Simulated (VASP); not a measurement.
# TePtS in VASP: settings compared

TePtS is run at these levels: PBE, HSE06; tasks: single point.

Everything below comes from runs of VASP 6.6.1. Logs are shortened: lines on timing, memory, paths and dates and some standing lists are left out, and cuts for length are marked.

### 1 The cell of the first run

The cell holds a slab with vacuum, 3 atoms: a = 3.792 Å, b = 3.778 Å, c = 30.106 Å, α = 90.00°, β = 90.00°, γ = 120.12°.

### 2 Single point, PBE (uniaxial x strain +0.5%)

The input, INCAR:

```
  PREC = Accurate
  ENCUT = 520
  EDIFF = 1E-6
  ISMEAR = -1
  SIGMA = 0.02
  LREAL = False
  LASPH = True
  NELM = 100
  ALGO = Normal
  ISIF = 2
  LWAVE = False
  LCHARG = False
  LDIPOL = True
  IDIPOL = 3
  DIPOL = 0.5 0.5 0.299
  GGA = PE
  NBANDS = 18
```

The input, KPOINTS:

```
regular mesh
0
Gamma
  12 12 1
```

The input, POSCAR:

```
TePtS
1.0
    3.7922560449      0.0000000000      0.0000000000
   -1.8961280225      3.2678508184      0.0000000000
    0.0000000000      0.0000000000     30.1057745008
Pt S Te
1 1 1
Direct
    0.0001580729      0.0003161457      0.3014890497
    0.3336871227      0.6673742455      0.3413422626
    0.6661548044      0.3323096088      0.2540066017
```

Potentials or basis: VASP PAW PBE potentials, release 64 (Pt, S, Te).

Launch:

```sh
> cat potpaw_PBE.64/Pt/POTCAR potpaw_PBE.64/S/POTCAR potpaw_PBE.64/Te/POTCAR > POTCAR
> mpirun -np 1 vasp_std > vasp.out
```

OUTCAR:

```text
PREC = Accurate
   ENCUT = 520
   EDIFF = 1E-6
   ISMEAR = -1
   LREAL = False
   LASPH = True
   NELM = 100
   ISIF = 2
   GGA = PE

 ion  position               nearest neighbor table
   1  0.000  0.000  0.301-   2 2.49   2 2.49   2 2.49   3 2.61   3 2.61   3 2.61
   2  0.334  0.667  0.341-   1 2.49   1 2.49   1 2.49
   3  0.666  0.332  0.254-   1 2.61   1 2.61   1 2.61

  Warning from LATTYP: Monoclinic adjustment (A1->A3, A2->A1, A3->A2)!
  LATTYP: Found a base centered orthorhombic cell.
 ALAT       =     3.7922560449
 B/A-ratio  =     1.7234336393
 C/A-ratio  =     7.9387504811

  Lattice vectors:

 A1 = (   1.8961280225,  -3.2678508184,   0.0000000000)
 A2 = (   1.8961280224,   3.2678508184,   0.0000000000)
 A3 = (   0.0000000000,   0.0000000000,  30.1057745008)

Analysis of symmetry for initial positions (statically):
=====================================================================
 Subroutine PRICEL returns:
 Original cell was already a primitive cell.

 Routine SETGRP: Setting up the symmetry group for a
 base centered orthorhombic supercell.

 Subroutine GETGRP returns: Found  2 space group operations
 (whereof  2 operations were pure point group operations)
 out of a pool of  8 trial point group operations.

The static configuration has the point symmetry C_1h.

Analysis of symmetry for dynamics (positions and initial velocities):
=====================================================================
 Subroutine PRICEL returns:
 Original cell was already a primitive cell.

 Routine SETGRP: Setting up the symmetry group for a
 base centered orthorhombic supercell.

 Subroutine GETGRP returns: Found  2 space group operations
 (whereof  2 operations were pure point group operations)
 out of a pool of  8 trial point group operations.

The dynamic configuration has the point symmetry C_1h.

 Subroutine INISYM returns: Found  2 space group operations
 (whereof  2 operations are pure point group operations),
 and found     1 'primitive' translations

----------------------------------------------------------------------------------------

                                     Primitive cell

  volume of cell :     373.0866

  direct lattice vectors                    reciprocal lattice vectors
     3.792256045  0.000000000  0.000000000     0.263695275  0.153005761  0.000000000
    -1.896128022  3.267850818  0.000000000     0.000000000  0.306011521  0.000000000
     0.000000000  0.000000000 30.105774501     0.000000000  0.000000000  0.033216219

  length of vectors
     3.792256045  3.778114669 30.105774501     0.304870400  0.306011521  0.033216219

  position of ions in fractional coordinates (direct lattice)
     0.000158073  0.000316146  0.301489050
     0.333687123  0.667374245  0.341342263
     0.666154804  0.332309609  0.254006602

  ion indices of the primitive-cell ions
   primitive index   ion index
                 1           1
                 2           2
                 3           3

----------------------------------------------------------------------------------------

 KPOINTS: regular mesh

Automatic generation of k-mesh.
 Grid dimensions read from file:
 generate k-points for:   12   12    1

 Generating k-lattice:

  Cartesian coordinates                     Fractional coordinates (reciprocal lattice)
     0.021974606  0.012750480  0.000000000     0.083333333  0.000000000  0.000000000
     0.000000000  0.025500960  0.000000000     0.000000000  0.083333333  0.000000000
     0.000000000  0.000000000  0.033216219     0.000000000  0.000000000  1.000000000

  Length of vectors
     0.025405867  0.025500960  0.033216219

  Shift w.r.t. Gamma in fractional coordinates (k-lattice)
     0.000000000  0.000000000  0.000000000

 Subroutine IBZKPT returns following result:
 ===========================================

 Found     43 irreducible k-points:

 Following reciprocal coordinates:
            Coordinates               Weight
  0.000000  0.000000  0.000000      1.000000
  0.083333  0.000000  0.000000      4.000000
  0.166667  0.000000  0.000000      4.000000
  0.250000  0.000000  0.000000      4.000000
  0.333333  0.000000  0.000000      4.000000
  0.416667  0.000000  0.000000      4.000000
[... 16 lines left out ...]
  0.333333  0.166667  0.000000      4.000000
  0.416667  0.166667  0.000000      4.000000
 [... further k-points ...]
   k-points           NKPTS =     43   k-points in BZ     NKDIM =     43   number of bands    NBANDS=     18
   number of dos      NEDOS =    301   number of ions     NIONS =      3
   total plane-waves  NPLWV = 175616
   dimension x,y,z NGX =    28 NGY =   28 NGZ =  224
   dimension x,y,z NGXF=    56 NGYF=   56 NGZF=  448
   ions per type =               1   1   1
   NGX,Y,Z   is equivalent  to a cutoff of  12.27, 12.32, 12.37 a.u.
   NGXF,Y,Z  is equivalent  to a cutoff of  24.55, 24.64, 24.74 a.u.
 SYSTEM =  unknown system
   PREC   = accura    normal or accurate (medium, high low for compatibility)
   ISTART =      0    job   : 0-new  1-cont  2-samecut
   ICHARG =      2    charge: 1-file 2-atom 10-const
   ISPIN  =      1    spin polarized calculation?
   LNONCOLLINEAR =      F non collinear calculations
   LSORBIT =      F    spin-orbit coupling
   LASPH  =      T    aspherical Exc in radial PAW
   ENCUT  =  520.0 eV  38.22 Ry    6.18 a.u.   7.05  7.02 55.98*2*pi/ulx,y,z
   NELM   =    100;   NELMIN=  2; NELMDL= -5     # of ELM steps
   EDIFF  = 0.1E-05   stopping-criterion for ELM
   LREAL  =      F    real-space projection
   EDIFFG = 0.1E-04   stopping-criterion for IOM
   NSW    =      0    number of steps for IOM
   IBRION =     -1    ionic relax: 0-MD 1-quasi-New 2-CG
   NFREE  =      0    steps in history (QN), initial steepest desc. (CG)
   ISIF   =      2    stress and relaxation
   ISYM   =      2    0-nonsym 1-usesym 2-fastsym
   POTIM  = 0.5000    time-step for ionic-motion
   TEBEG  =    0.0;   TEEND  =   0.0 temperature during run
   PSTRESS=    0.0 pullay stress
   NELECT =      22.0000    total number of electrons
   NUPDOWN=      -1.0000    fix difference up-down
   EMIN   =  10.00;   EMAX   =-10.00  energy-range for DOS
   EFERMI =   0.00;   METHOD = LEGACY
   ISMEAR =    -1;   SIGMA  =   0.02  broadening in eV -4-tet -1-fermi 0-gaus
   EFERMI_NEDOS =   21; number of points for ismear=-14 and -15
   IALGO  =     38    algorithm
   IMIX   =      4    mixing-type and parameters
     AMIX     =   0.40;   BMIX     =  1.00
     AMIX_MAG =   1.60;   BMIX_MAG =  1.00
  volume/ion in A,a.u.               =     124.36       839.24
  Fermi-wavevector in a.u.,A,eV,Ry     =   0.637205  1.204143  5.524376  0.406030
  Thomas-Fermi vector in A             =   1.702133
   LORBIT       =      0    0 simple, 1 ext, 2 COOP (PROOUT), +10 PAW based schemes
   GGA     = PE    functional components
   LHFCALC =     F    Hartree Fock is set to
   AEXX    =    0.0000 exact exchange contribution
   IVDW    =     0    specifies the selected vdW correction
   LEPSILON=     F    determine dielectric tensor
   LRPA    =     F    only Hartree local field effects (RPA)
 non-spin polarized calculation
  energy-cutoff  :      520.00
  volume of cell :      373.09
 maximum number of plane-waves:     10093
   NGX = 15   NGY = 15   NGZ =111

 number of electron      21.9999998 magnetization

 dipolmoment           0.000000      0.000000      0.102006 electrons x Angstroem

 Free energy of the ion-electron system (eV)
  ---------------------------------------------------
  ext. energy  EPLUGINS =         0.00000000
  ---------------------------------------------------
  free energy    TOTEN  =       -14.19454718 eV

  energy without entropy =      -14.19454718  energy(sigma->0) =      -14.19454718

 E-fermi :  -2.8723     XC(G=0):  -2.2795

 val. band max:       -3.3689945428   @ k =   0.0833   0.1667   0.0000
 cond. band min:      -2.4159492674   @ k =   0.3333   0.3333   0.0000
 fundamental gap:      0.9530452753
 Fermi energy:        -2.8723033479

 k-point     1 :       0.0000    0.0000    0.0000
  band No.  band energies     occupation
      1     -16.7668      2.00000
      2     -14.7070      2.00000
      3      -8.5556      2.00000
      4      -8.5463      2.00000
      5      -8.4435      2.00000
      6      -6.4432      2.00000
[... 10 lines left out ...]
     17       2.2370      0.00000
     18       2.5565      0.00000

 k-point     2 :       0.0833    0.0000    0.0000
  band No.  band energies     occupation
      1     -16.6904      2.00000
      2     -14.7062      2.00000
      3      -8.6108      2.00000
      4      -8.5041      2.00000
      5      -8.3240      2.00000
      6      -6.5268      2.00000
[... 10 lines left out ...]
     17       2.4695      0.00000
     18       2.6781      0.00000

 k-point     3 :       0.1667    0.0000    0.0000
  band No.  band energies     occupation
      1     -16.4717      2.00000
      2     -14.7024      2.00000
      3      -8.6389      2.00000
      4      -8.3851      2.00000
      5      -8.1033      2.00000
      6      -6.8393      2.00000
[... 10 lines left out ...]
     17       2.6955      0.00000
     18       2.8516      0.00000

 k-point     4 :       0.2500    0.0000    0.0000
  band No.  band energies     occupation
      1     -16.1476      2.00000
      2     -14.6873      2.00000
      3      -8.6045      2.00000
      4      -8.2371      2.00000
      5      -7.9333      2.00000
      6      -7.3163      2.00000
[... 10 lines left out ...]
     17       3.1186      0.00000
     18       3.2590      0.00000

 k-point     5 :       0.3333    0.0000    0.0000
  band No.  band energies     occupation
      1     -15.7963      2.00000
      2     -14.6396      2.00000
      3      -8.8004      2.00000
      4      -8.1285      2.00000
      5      -8.0659      2.00000
      6      -7.2354      2.00000
[... 10 lines left out ...]
     17       3.2273      0.00000
     18       3.8552      0.00000

 k-point     6 :       0.4167    0.0000    0.0000
  band No.  band energies     occupation
      1     -15.5377      2.00000
      2     -14.5458      2.00000
      3      -9.3511      2.00000
      4      -8.0870      2.00000
      5      -7.8120      2.00000
      6      -7.0289      2.00000
[... 10 lines left out ...]
     17       4.0214      0.00000
     18       4.4310      0.00000

 k-point     7 :       0.5000    0.0000    0.0000
  band No.  band energies     occupation
      1     -15.4502      2.00000
      2     -14.4851      2.00000
      3      -9.5986      2.00000
      4      -8.0809      2.00000
      5      -7.5732      2.00000
      6      -7.0419      2.00000
[... 10 lines left out ...]
     17       4.1353      0.00000
     18       4.8583      0.00000

 k-point     8 :       0.0000    0.0833    0.0000
  band No.  band energies     occupation
      1     -16.6897      2.00000
      2     -14.7060      2.00000
      3      -8.6065      2.00000
      4      -8.5109      2.00000
      5      -8.3218      2.00000
      6      -6.5108      2.00000
[... 10 lines left out ...]
     17       2.4701      0.00000
     18       2.6779      0.00000
[... 229 lines left out ...]
     17       2.6949      0.00000
     18       2.8547      0.00000

 k-point    20 :       0.0833    0.1667    0.0000
  band No.  band energies     occupation
      1     -16.2664      2.00000
      2     -14.6931      2.00000
      3      -8.6061      2.00000
      4      -8.3055      2.00000
      5      -7.9534      2.00000
      6      -7.0520      2.00000
[... 10 lines left out ...]
     17       2.9690      0.00000
     18       3.1035      0.00000

 k-point    21 :       0.1667    0.1667    0.0000
  band No.  band energies     occupation
      1     -15.9736      2.00000
      2     -14.6666      2.00000
      3      -8.5128      2.00000
      4      -8.2851      2.00000
      5      -7.8509      2.00000
      6      -7.2783      2.00000
[... 10 lines left out ...]
     17       3.2834      0.00000
     18       3.5008      0.00000

 k-point    22 :       0.2500    0.1667    0.0000
  band No.  band energies     occupation
      1     -15.6719      2.00000
      2     -14.5965      2.00000
      3      -8.6794      2.00000
      4      -8.2988      2.00000
      5      -7.8233      2.00000
      6      -7.3516      2.00000
[... 10 lines left out ...]
     17       3.6761      0.00000
     18       4.1338      0.00000

 k-point    23 :       0.3333    0.1667    0.0000
  band No.  band energies     occupation
      1     -15.4670      2.00000
      2     -14.4786      2.00000
      3      -9.1476      2.00000
      4      -8.2322      2.00000
      5      -7.6864      2.00000
      6      -7.1958      2.00000
[... 10 lines left out ...]
     17       4.2012      0.00000
     18       4.3957      0.00000

 k-point    24 :       0.4167    0.1667    0.0000
  band No.  band energies     occupation
      1     -15.4029      2.00000
      2     -14.4105      2.00000
      3      -9.3527      2.00000
      4      -8.2325      2.00000
      5      -7.5513      2.00000
      6      -7.1018      2.00000
[... 10 lines left out ...]
     17       4.3815      0.00000
     18       4.7011      0.00000

 [... further k-points ...]

------------------------ aborting loop because EDIFF is reached ----------------------------------------

 vacuum level on the upper side and lower side of the slab       (xc-potential included)         0.724        -0.738

  FORCE on cell =-STRESS in cart. coord.  units (eV):
  Direction    XX          YY          ZZ          XY          YZ          ZX
  --------------------------------------------------------------------------------------
  -------------------------------------------------------------------------------------
  Total        0.6144728      0.8069204      0.3051305     -0.0000000      0.0100625     -0.0000000
  in kB        2.6387825      3.4652264      1.3103476     -0.0000000      0.0432122     -0.0000000
  external PRESSURE =       2.4714522 kB  Pullay stress =       0.0000000 kB

 VOLUME and BASIS-vectors are now :
 -----------------------------------------------------------------------------
  energy-cutoff  :      520.00
  volume of cell :      373.09
      direct lattice vectors                 reciprocal lattice vectors
     3.792256045  0.000000000  0.000000000     0.263695275  0.153005761  0.000000000
    -1.896128022  3.267850818  0.000000000     0.000000000  0.306011521  0.000000000
     0.000000000  0.000000000 30.105774501     0.000000000  0.000000000  0.033216219

 POSITION                                       TOTAL-FORCE (eV/Angst)
 -----------------------------------------------------------------------------------
      0.00000      0.00103      9.07656         0.000000     -0.003698      0.208014
     -0.00000      2.18088     10.27637        -0.000000      0.005857      0.010271
      1.89613      1.08594      7.64707         0.000000     -0.002159     -0.218284
 -----------------------------------------------------------------------------------
    total drift:                               -0.000000     -0.000057     -0.000185

  FREE ENERGIE OF THE ION-ELECTRON SYSTEM (eV)
  ---------------------------------------------------
  free  energy   TOTEN  =       -14.1945471811 eV

  energy  without entropy=      -14.1945471811  energy(sigma->0) =      -14.19454718

 vacuum level on the upper side and lower side of the slab         2.917         1.429
```

Wall time 14 min (1 thread of Intel Xeon 8259CL, shared host); peak memory 0.68 GiB.

What came out:

```
Free energy            : -14.1945 eV
Largest force          : 0.218 eV/Å
Band gap on the k mesh : 0.95 eV (least direct gap 1.37 eV)
```

Forces in eV/Å, atoms in the order of the input:
```
Pt   0.000 -0.004  0.208
S    0.000  0.006  0.010
Te   0.000 -0.002 -0.218
```

Caveat: the cell differs from its parent crystal (uniaxial x strain +0.5%); spin-orbit coupling is left out, which moves the levels of the heavy elements.

### 3 Single point, HSE06 (uniaxial y strain -1.0%)

The input, POSCAR:

```
TePtS
1.0
    3.7733890994      0.0000000000      0.0000000000
   -1.8866945497      3.2351723102      0.0000000000
    0.0000000000      0.0000000000     30.1057745008
Pt S Te
1 1 1
Direct
    0.0002160372      0.0004320743      0.3015766107
    0.3342626454      0.6685252909      0.3418158096
    0.6655213174      0.3310426348      0.2534454937
```

The input, INCAR.step1:

```
PREC     = Accurate       # precision mode
ENCUT    = 520            # plane-wave cutoff, eV
EDIFF    = 1E-5           # SCF threshold, eV
ISMEAR   = 0              # smearing method
SIGMA    = 0.01           # smearing width, eV
LREAL    = F              # projectors in reciprocal space
LASPH    = T              # aspherical terms in the spheres
NELM     = 100            # most SCF steps
ALGO     = Normal         # electronic algorithm
ISIF     = 2              # what is computed and relaxed
LWAVE    = T              # write WAVECAR
LCHARG   = F              # write CHGCAR
LDIPOL   = T            
IDIPOL   = 3            
DIPOL    = 0.5 0.5 0.299
NBANDS   = 18             # bands
GGA      = PE             # functional
```

The input, INCAR.step2:

```
PREC     = Accurate       # precision mode
ENCUT    = 520            # plane-wave cutoff, eV
EDIFF    = 1E-6           # SCF threshold, eV
ISMEAR   = 0              # smearing method
SIGMA    = 0.01           # smearing width, eV
LREAL    = F              # projectors in reciprocal space
LASPH    = T              # aspherical terms in the spheres
NELM     = 100            # most SCF steps
ALGO     = Normal         # electronic algorithm
ISIF     = 2              # what is computed and relaxed
LWAVE    = F              # write WAVECAR
LCHARG   = F              # write CHGCAR
LDIPOL   = T            
IDIPOL   = 3            
DIPOL    = 0.5 0.5 0.299
GGA      = PE             # functional
LHFCALC  = T              # exact exchange
HFSCREEN = 0.2079         # screening, 1/A
PRECFOCK = Normal       
NBANDS   = 18             # bands
ISTART   = 1
```

The input, KPOINTS:

```
Automatic mesh
0
Gamma
  6 6 1
```

Potentials or basis: VASP PAW PBE potentials, release 64 (Pt, S, Te).

Launch:

```sh
> cat potpaw_PBE.64/Pt/POTCAR potpaw_PBE.64/S/POTCAR potpaw_PBE.64/Te/POTCAR > POTCAR
> cp INCAR.step1 INCAR
> mpirun -np 1 vasp_std > vasp.out
> cp INCAR.step2 INCAR
> mpirun -np 1 vasp_std > vasp.out
```

It took 84 min on 1 thread of Oxide Virtual Turin-like, shared host; peak memory 0.66 GiB.

Results (log left out):

```
Free energy            : -17.2009 eV
Largest force          : 0.354 eV/Å
Band gap on the k mesh : 1.39 eV (least direct gap 2.18 eV)
```

Forces on the atoms (eV/Å):
```
Pt   0.000 -0.001  0.040
S    0.000  0.001 -0.354
Te   0.000  0.000  0.315
```

Levels at points of the mesh, in eV from the valence-band top:
| k point | band 8 | band 9 | band 10 | band 11 | band 12 | band 13 | band 14 | band 15 |
| --- | --- | --- | --- | --- | --- | --- | --- | --- |
| (0.00, 0.00, 0.00) | -2.24 | -0.64 | -0.08 | 0.00 | 3.55 | 3.57 | 4.43 | 5.17 |
| (0.50, 0.00, 0.00) | -3.28 | -2.82 | -2.10 | -1.70 | 2.76 | 3.15 | 4.76 | 6.38 |
| (0.00, 0.50, 0.00) | -3.27 | -2.79 | -2.20 | -1.65 | 2.79 | 3.11 | 4.71 | 6.31 |

Caveat: the cell differs from its parent crystal (uniaxial y strain -1.0%); the PAW data sets were made with another functional, which shifts forces and pressure a little; spin-orbit coupling is left out, which moves the levels of the heavy elements.
